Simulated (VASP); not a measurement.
# MnO (Fm-3m) in VASP: a series of runs

Aim: see how the results for MnO move with the level of theory and the settings. Levels: PBEsol+U, PBEsol. Tasks: single point, density of states.

All numbers are computed with VASP 6.6.1; they aren't measurements. Logs are shortened: lines on timing, memory, paths and dates and some standing lists are left out, and cuts for length are marked.

## Step 1: The cell of the first run

The structure is cubic, space group Fm-3m (No. 225). The conventional cell has a = 4.448 Å, b = 4.448 Å, c = 4.448 Å, α = 90.00°, β = 90.00°, γ = 90.00°. Mn (site symmetry m-3m) has 6 O at 2.22 Å within 2.9 Å. O (site symmetry m-3m) has 6 Mn at 2.22 Å within 2.9 Å.

## Step 2: Single point, PBEsol+U, collinear spin, ferromagnetic start

The input, INCAR:

```
  ALGO = Normal
  EDIFF = 1E-7
  ENCUT = 520
  GGA = PS
  ISIF = 2
  ISMEAR = -1
  ISPIN = 2
  LASPH = T
  LCHARG = F
  LDAU = T
  LDAUJ = 0 0
  LDAUL = 2 -1
  LDAUPRINT = 1
  LDAUTYPE = 2
  LDAUU = 2 0
  LMAXMIX = 4
  LORBIT = 11
  LREAL = F
  LWAVE = F
  MAGMOM = 4 0
  NBANDS = 20
  NELM = 150
  PREC = Accurate
  SIGMA = 0.05
```

The input, KPOINTS:

```
k-points
0
Gamma
  10 10 10
```

The input, POSCAR:

```
MnO
1.0
    0.0000000000      2.2239077028      2.2239077028
    2.2239077028      0.0000000000      2.2239077028
    2.2239077028      2.2239077028      0.0000000000
Mn O
1 1
Direct
    0.0000000000      0.0000000000      0.0000000000
    0.5000000000      0.5000000000      0.5000000000
```

Potentials or basis: VASP PAW PBE potentials, release 64 (Mn_pv, O).

Run with:

```sh
$ cat potpaw_PBE.64/Mn_pv/POTCAR potpaw_PBE.64/O/POTCAR > POTCAR
$ mpirun -np 1 vasp_std > vasp.out
```

OUTCAR:

```text
EDIFF = 1E-7
   ENCUT = 520
   GGA = PS
   ISIF = 2
   ISMEAR = -1
   ISPIN = 2
   LASPH = T
   LORBIT = 11
   LREAL = F
   NELM = 150
   PREC = Accurate

 ion  position               nearest neighbor table
   1  0.000  0.000  0.000-   2 2.22   2 2.22   2 2.22   2 2.22   2 2.22   2 2.22
   2  0.500  0.500  0.500-   1 2.22   1 2.22   1 2.22   1 2.22   1 2.22   1 2.22

  LATTYP: Found a face centered cubic cell.
 ALAT       =     4.4478154056

  Lattice vectors:

 A1 = (   0.0000000000,   2.2239077028,   2.2239077028)
 A2 = (   2.2239077028,   0.0000000000,   2.2239077028)
 A3 = (   2.2239077028,   2.2239077028,   0.0000000000)

Analysis of symmetry for initial positions (statically):
=====================================================================
 Subroutine PRICEL returns:
 Original cell was already a primitive cell.

 Routine SETGRP: Setting up the symmetry group for a
 face centered cubic supercell.

 Subroutine GETGRP returns: Found 48 space group operations
 (whereof 48 operations were pure point group operations)
 out of a pool of 48 trial point group operations.

The static configuration has the point symmetry O_h .

Analysis of symmetry for dynamics (positions and initial velocities):
=====================================================================
 Subroutine PRICEL returns:
 Original cell was already a primitive cell.

 Routine SETGRP: Setting up the symmetry group for a
 face centered cubic supercell.

 Subroutine GETGRP returns: Found 48 space group operations
 (whereof 48 operations were pure point group operations)
 out of a pool of 48 trial point group operations.

The dynamic configuration has the point symmetry O_h .

Analysis of structural, dynamic, and magnetic symmetry:
=====================================================================
 Subroutine PRICEL returns:
 Original cell was already a primitive cell.

 Routine SETGRP: Setting up the symmetry group for a
 face centered cubic supercell.

[... 169 lines left out ...]
  o =  0.0234  v =  0.0000  0.0000  0.0000  0.0000  0.0000  0.0000 -0.0651  0.0000 -0.9979  0.0000      0.0000  0.0000  0.0000  0.0000  0.0000  0.0000  0.0000  0.0000  0.0000  0.0000
  o =  0.0848  v =  0.0000  0.0000  0.0000  0.0000  0.0000  0.0000  0.0000  0.0099 -0.0000 -1.0000      0.0000  0.0000  0.0000  0.0000  0.0000  0.0000  0.0000  0.0000  0.0000  0.0000
  o =  0.0848  v =  0.0000  0.0000  0.0000  0.0000  0.0000  0.0000 -0.0000 -1.0000 -0.0000 -0.0099      0.0000  0.0000  0.0000  0.0000  0.0000  0.0000  0.0000  0.0000  0.0000  0.0000
  o =  0.9330  v =  1.0000  0.0000  0.0000  0.0000  0.0000  0.0000  0.0000  0.0000  0.0000  0.0000      0.0000  0.0000  0.0000  0.0000  0.0000  0.0000  0.0000  0.0000  0.0000  0.0000
  o =  0.9330  v =  0.0000  0.1994 -0.0000 -0.9799 -0.0000  0.0000  0.0000  0.0000  0.0000  0.0000      0.0000  0.0000  0.0000  0.0000  0.0000  0.0000  0.0000  0.0000  0.0000  0.0000
  o =  0.9330  v =  0.0000  0.9799  0.0000  0.1994  0.0000  0.0000  0.0000  0.0000  0.0000  0.0000      0.0000  0.0000  0.0000  0.0000  0.0000  0.0000  0.0000  0.0000  0.0000  0.0000
  o =  0.9699  v =  0.0000  0.0000 -0.9646  0.0000 -0.2636  0.0000  0.0000  0.0000  0.0000  0.0000      0.0000  0.0000  0.0000  0.0000  0.0000  0.0000  0.0000  0.0000  0.0000  0.0000
  o =  0.9699  v =  0.0000  0.0000 -0.2636  0.0000  0.9646  0.0000  0.0000  0.0000  0.0000  0.0000      0.0000  0.0000  0.0000  0.0000  0.0000  0.0000  0.0000  0.0000  0.0000  0.0000

 number of electron      18.9999991 magnetization       4.9972379

 Free energy of the ion-electron system (eV)
  ---------------------------------------------------
  ext. energy  EPLUGINS =         0.00000000
  ---------------------------------------------------
  free energy    TOTEN  =       -16.66358616 eV

  energy without entropy =      -16.66290792  energy(sigma->0) =      -16.66324704

 E-fermi :   7.2817     XC(G=0): -12.0513

 val. band max:        7.1635825505   @ k =   0.5000   0.0000   0.0000
 cond. band min:       7.3045901846   @ k =   0.5000   0.5000   0.0000
 fundamental gap:      0.1410076341
 Fermi energy:         7.2817116756

 spin component 1

 k-point     1 :       0.0000    0.0000    0.0000
  band No.  band energies     occupation
      1     -42.8251      1.00000
      2     -42.8251      1.00000
      3     -42.8251      1.00000
      4     -12.6467      1.00000
      5       3.3562      1.00000
      6       3.3562      1.00000
[... 1097 lines left out ...]
     19      33.2959      0.00000
     20      34.9009      0.00000

 [... further k-points ...]

------------------------ aborting loop because EDIFF is reached ----------------------------------------

  FORCE on cell =-STRESS in cart. coord.  units (eV):
  Direction    XX          YY          ZZ          XY          YZ          ZX
  --------------------------------------------------------------------------------------
  -------------------------------------------------------------------------------------
  Total       -0.0456041     -0.0456041     -0.0456041     -0.0000000     -0.0000000      0.0000000
  in kB       -3.3215023     -3.3215023     -3.3215023     -0.0000000     -0.0000000      0.0000000
  external PRESSURE =      -3.3215023 kB  Pullay stress =       0.0000000 kB

 VOLUME and BASIS-vectors are now :
 -----------------------------------------------------------------------------
  energy-cutoff  :      520.00
  volume of cell :       22.00
      direct lattice vectors                 reciprocal lattice vectors
     0.000000000  2.223907703  2.223907703    -0.224829474  0.224829474  0.224829474
     2.223907703  0.000000000  2.223907703     0.224829474 -0.224829474  0.224829474
     2.223907703  2.223907703  0.000000000     0.224829474  0.224829474 -0.224829474

 POSITION                                       TOTAL-FORCE (eV/Angst)
 -----------------------------------------------------------------------------------
      0.00000      0.00000      0.00000        -0.000000      0.000000     -0.000000
      2.22391      2.22391      2.22391         0.000000     -0.000000      0.000000
 -----------------------------------------------------------------------------------
    total drift:                                0.000000     -0.000000     -0.000000

  FREE ENERGIE OF THE ION-ELECTRON SYSTEM (eV)
  ---------------------------------------------------
  free  energy   TOTEN  =       -16.6635861556 eV

  energy  without entropy=      -16.6629079226  energy(sigma->0) =      -16.66324704

 total charge

# of ion       s       p       d       tot
------------------------------------------
    1        0.210   6.185   4.958  11.353
    2        1.552   3.421   0.000   4.973
--------------------------------------------------
tot          1.762   9.606   4.958  16.326

 magnetization (x)

# of ion       s       p       d       tot
------------------------------------------
    1        0.033   0.027   4.490   4.549
    2        0.027   0.165   0.000   0.192
--------------------------------------------------
tot          0.060   0.192   4.490   4.741
```

OSZICAR:

```text
N       E                     dE             d eps       ncg     rms          rms(c)
DAV:   1     0.171954346604E+03    0.17195E+03   -0.10408E+04  3792   0.112E+03
DAV:   2    -0.934015406036E+01   -0.18129E+03   -0.16836E+03  3876   0.328E+02
DAV:   3    -0.178625074023E+02   -0.85224E+01   -0.84369E+01  4264   0.768E+01
DAV:   4    -0.179259347828E+02   -0.63427E-01   -0.63412E-01  4264   0.684E+00
DAV:   5    -0.179264847534E+02   -0.54997E-03   -0.54996E-03  4224   0.635E-01    0.139E+01
DAV:   6    -0.166665626115E+02    0.12599E+01   -0.92399E+00  5136   0.340E+01    0.149E+01
DAV:   7    -0.166752248963E+02   -0.86623E-02   -0.92109E-01  4176   0.126E+01    0.866E+00
DAV:   8    -0.166711665009E+02    0.40584E-02   -0.11462E-01  4080   0.283E+00    0.482E+00
DAV:   9    -0.166634664064E+02    0.77001E-02   -0.21243E-02  4224   0.162E+00    0.462E-01
DAV:  10    -0.166635102752E+02   -0.43869E-04   -0.29007E-03  4236   0.708E-01    0.118E-01
DAV:  11    -0.166635416808E+02   -0.31406E-04   -0.22629E-04  4292   0.137E-01    0.460E-02
DAV:  12    -0.166635792587E+02   -0.37578E-04   -0.21597E-05  4100   0.561E-02    0.210E-02
DAV:  13    -0.166635853425E+02   -0.60838E-05   -0.68711E-06  4128   0.219E-02    0.945E-03
DAV:  14    -0.166635861843E+02   -0.84182E-06   -0.79722E-07  4028   0.888E-03    0.264E-03
DAV:  15    -0.166635861556E+02    0.28758E-07   -0.85171E-08  3360   0.203E-03
   1 F= -.16663586E+02 E0= -.16663247E+02  d E =-.678233E-03  mag=     4.9972
```

stdout:

```text
POSCAR found type information on POSCAR MnO
 POSCAR found :  2 types and       2 ions
 scaLAPACK will be used
 -----------------------------------------------------------------------------
|                                                                             |
|                                                                             |
|     You enforced a specific xc type in the INCAR file but a different       |
|     I HOPE YOU KNOW WHAT YOU ARE DOING!                                     |
|                                                                             |
 -----------------------------------------------------------------------------

 LDA part: xc-table for (Slater+PW92), standard interpolation
 POSCAR, INCAR and KPOINTS ok, starting setup
 FFT: planning ... GRIDC
 FFT: planning ... GRID_SOFT
 FFT: planning ... GRID
 WAVECAR not read
 entering main loop
```

It took 27 s on 1 thread of AMD EPYC 9R14 (Zen 4), shared host; peak memory 0.13 GiB.

What came out:

```yaml
Free_energy: -16.6636 eV
Pressure: -0.3 GPa
Band_gap_on_the_k_mesh: zero (filled and empty bands overlap)
Net_moment: 5.00 μB per cell
Site_moments: Mn +4.55; O +0.19 μB
Valence_electrons_inside_the_program's_atomic_spheres: Mn 11.35; O 4.97
```

Levels at points of the mesh, in eV from the Fermi level:
Spin up:
```tsv
k point	band 9	band 10	band 11	band 12	band 13	band 14	band 15	band 16
(0.00, 0.00, 0.00)	-3.49	-3.46	-3.46	-3.46	-0.47	13.82	15.94	15.94
(0.50, 0.00, 0.00)	-3.06	-2.44	-0.12	-0.12	3.43	7.82	11.80	11.80
(0.50, 0.50, 0.00)	-3.08	-2.80	-2.80	-2.66	4.97	7.91	10.01	13.66
```
Spin down:
```csv
k point,band 4,band 5,band 6,band 7,band 8,band 9,band 10,band 11
"(0.00, 0.00, 0.00)",-19.45,-3.04,-3.04,-3.04,0.93,1.79,1.79,1.79
"(0.50, 0.00, 0.00)",-18.46,-7.10,-4.40,-4.40,2.96,3.13,3.13,4.59
"(0.50, 0.50, 0.00)",-18.46,-6.19,-4.05,-4.05,0.02,3.04,3.18,3.61
```

Eigenvalues of the final occupation matrices:
```tsv
site	spin	trace	eigenvalues
site 1 d	1	4.74	0.93 0.93 0.93 0.97 0.97
site 1 d	2	0.24	0.02 0.02 0.02 0.08 0.08
```

Caveat: the PAW data sets were made with another functional, which shifts forces and pressure a little; a cell with one magnetic atom can't hold antiferromagnetic order, which such compounds often take.

## Step 3: Single point, PBEsol+U, collinear spin, ferromagnetic start

The input, INCAR:

```
ALGO = Normal
EDIFF = 1E-7
ENCUT = 520
GGA = PS
ISIF = 2
ISMEAR = -1
ISPIN = 2
LASPH = T
LCHARG = F
LDAU = T
LDAUJ = 0 0
LDAUL = 2 -1
LDAUPRINT = 1
LDAUTYPE = 2
LDAUU = 4 0
LMAXMIX = 4
LORBIT = 11
LREAL = F
LWAVE = F
MAGMOM = 4 0
NBANDS = 20
NELM = 150
PREC = Accurate
SIGMA = 0.05
```

KPOINTS is that of step 2.

POSCAR is that of step 2.

Potentials or basis: VASP PAW PBE potentials, release 64 (Mn_pv, O).

Run with:

```sh
$ cat potpaw_PBE.64/Mn_pv/POTCAR potpaw_PBE.64/O/POTCAR > POTCAR
$ mpirun -np 1 vasp_std > vasp.out
```

It took 28 s on 1 thread of AMD EPYC 9R14 (Zen 4), shared host; peak memory 0.13 GiB.

Results (log left out):

- Free energy: -16.2257 eV
- Pressure: 1.1 GPa
- Net moment: 5.00 μB per cell
- Site moments: Mn +4.62; O +0.15 μB
- Valence electrons inside the program's atomic spheres: Mn 11.35; O 4.98

Levels at points of the mesh, in eV from the Fermi level:
Spin up:
```tsv
k point	band 9	band 10	band 11	band 12	band 13	band 14	band 15	band 16
(0.00, 0.00, 0.00)	-4.05	-2.98	-2.98	-2.98	-0.06	14.21	15.97	15.97
(0.50, 0.00, 0.00)	-3.56	-2.73	-0.17	-0.17	3.83	8.22	12.17	12.17
(0.50, 0.50, 0.00)	-3.65	-3.31	-3.31	-3.19	5.33	8.36	10.05	14.07
```
Spin down:
```
           k point  band 5  band 6  band 7  band 8  band 9  band 10
(0.00, 0.00, 0.00)   -2.64   -2.64   -2.64    1.30    3.01     3.01
(0.50, 0.00, 0.00)   -6.66   -3.85   -3.85    4.11    4.43     4.43
(0.50, 0.50, 0.00)   -5.80   -3.65   -3.65    1.06    4.29     4.34
```

Eigenvalues of the final occupation matrices:
```tsv
site	spin	trace	eigenvalues
site 1 d	1	4.77	0.94 0.94 0.94 0.98 0.98
site 1 d	2	0.20	0.02 0.02 0.02 0.07 0.07
```

Caveat: the PAW data sets were made with another functional, which shifts forces and pressure a little; a cell with one magnetic atom can't hold antiferromagnetic order, which such compounds often take. The state reached can hang on the start; a lower one may exist.

[end of part 1 of 2]
